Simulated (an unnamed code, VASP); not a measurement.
Ti2O: VASP beside the unnamed code

POSCAR

```
Ti2O
1.0
    2.9193980238      0.0000000000      0.0000000000
   -1.4596990119      2.5282728524      0.0000000000
    0.0000000000      0.0000000000      4.7130000000
Ti O
2 1
Direct
    0.6666666667      0.3333333333      0.2787400000
    0.3333333333      0.6666666667      0.7212600000
    0.0000000000      0.0000000000      0.0000000000
```

The input INCAR.step1:

```
PREC = Accurate
ENCUT = 660
ISMEAR = 1
SIGMA = 0.1
LREAL = False
LASPH = True
NELM = 120
NBANDS = 22
GGA = PE
ALGO = Normal
EDIFF = 1E-5
LWAVE = True
LCHARG = False
GGA_COMPAT = False
```

The input INCAR.step2:

```
PREC = Accurate
ENCUT = 660
EDIFF = 1E-6
ISMEAR = 1
SIGMA = 0.1
LREAL = False
LASPH = True
NELM = 120
ALGO = Normal
ISIF = 2
LWAVE = False
LCHARG = False
METAGGA = R2SCAN
LMIXTAU = True
NBANDS = 22
ISTART = 1
GGA_COMPAT = False
```

The input KPOINTS:

```
Automatic mesh
0
Gamma
  18 18 10
```

Input for the unnamed code:

```yaml
crystal:
  lattice:
    - [2.9193980238, 0.0, 0.0]
    - [-1.4596990119, 2.5282728524, 0.0]
    - [0.0, 0.0, 4.713]
  atoms:
    - { symbol: Ti, position: [0.6666666667, 0.3333333333, 0.27874] }
    - { symbol: Ti, position: [0.3333333333, 0.6666666667, 0.72126] }
    - { symbol: O, position: [0.0, 0.0, 0.0] }
basis:
  ecutwfc: 500
kpoints:
  mp_grid: { grid: [18, 18, 10] }
hamiltonian:
  xc: r2scan
scf:
  occupations: { method: methfessel_paxton, width: 0.1 }
output:
  forces: true
  stress: true
  eigenvalues: true
```

Alike in both runs: task single point; functional r2SCAN; k mesh 18 × 18 × 10; occupations methfessel-paxton of order 1, width 0.1 eV; no spin polarisation.

|  | VASP | unnamed code |
| --- | --- | --- |
| version | VASP 6.6.1 | unnamed code |
| potentials or method | VASP PAW PBE potentials, release 64 (Ti_sv, O) | scalar-relativistic, plane waves, PAW |
| plane-wave cutoff (eV) | 660 | 500 |
| valence electrons in the cell | 30 | 30 |

The unnamed code gave:

```
gap on the k mesh at the Fermi level (eV)                     : none
pressure (GPa)                                                : 9.0
traceless stress, the component that is largest in VASP (GPa) : 5.20
rms of the force components (eV/Å)                            : 0.496
```

**Question.** Estimate VASP's values.

**Answer.** gap on the k mesh at the Fermi level (eV): none; pressure (GPa): 10.0; traceless stress, the component that is largest in VASP (GPa): 5.25; rms of the force components (eV/Å): 0.476.

VASP's potentials were made for PBE, not for r2SCAN. Atom by atom the forces differ by 0.020 eV/Å (rms over components). A gap of «none» marks a metal or a gap that the smearing closes. With one functional, cell and mesh, what is left measures potentials, basis and numerics.

Time and hardware:

- unnamed code: 55 s of wall time on 1 thread of an Intel Xeon at 2.5 GHz (Skylake/Cascade Lake), started by `dft run input.yaml --threads 1 --pin off --max-ram 2560MiB --backend cpu --events-out ev --progress --plain --runs-dir out`.

Each run was timed once on a host shared with other jobs, which can slow it. A time includes anything else that the run computed. The unnamed code was a development build. These times show the scale of the cost.
